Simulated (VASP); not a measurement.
Input of a VASP 6.6.1 run:

File INCAR:

```
SYSTEM = MgSe
  PREC = Accurate
  ENCUT = 600
  EDIFF = 1E-6
  ISMEAR = 0
  SIGMA = 0.01
  LREAL = .False.
  LASPH = .True.
  NELM = 120
  ALGO = Normal
  ISIF = 2
  LWAVE = .False.
  LCHARG = .False.
  GGA = PS
  NBANDS = 11
  GGA_COMPAT = .False.
```

KPOINTS

```
Automatic mesh
0
Gamma
  4 4 4
  0 0 0
```

Contents of POSCAR:

```
MgSe
1.0
    0.0296760243      2.9685220129      2.9388459886
    2.9685220129      0.0296760243      2.9388459886
    2.9981980373      2.9981980373      0.0000000001
Mg Se
1 1
Direct
    0.0020304895      0.0020304895     -0.0020304895
    0.2479695105      0.2479695105      0.2520304895
```

Potentials or basis: VASP PAW PBE potentials, release 64 (Mg, Se).

Command:

```sh
$ cat potpaw_PBE.64/Mg/POTCAR potpaw_PBE.64/Se/POTCAR > POTCAR
$ mpirun -np 1 vasp_std > vasp.out
```

(1) Estimate the band gap on the k mesh.

(2) Estimate the pressure.

Answers

(1) 2.50 eV, direct.

(2) 0.6 GPa.

Caveat: the k points lie up to 0.46 Å⁻¹ apart; the PAW data sets were made with another functional, which shifts forces and pressure a little.

Run time: the PBEsol single point behind this (2 atoms in its input) needed 16 s on one MPI rank of AMD EPYC 9R45 (Zen 5). The host was shared with other jobs, which can slow a run.
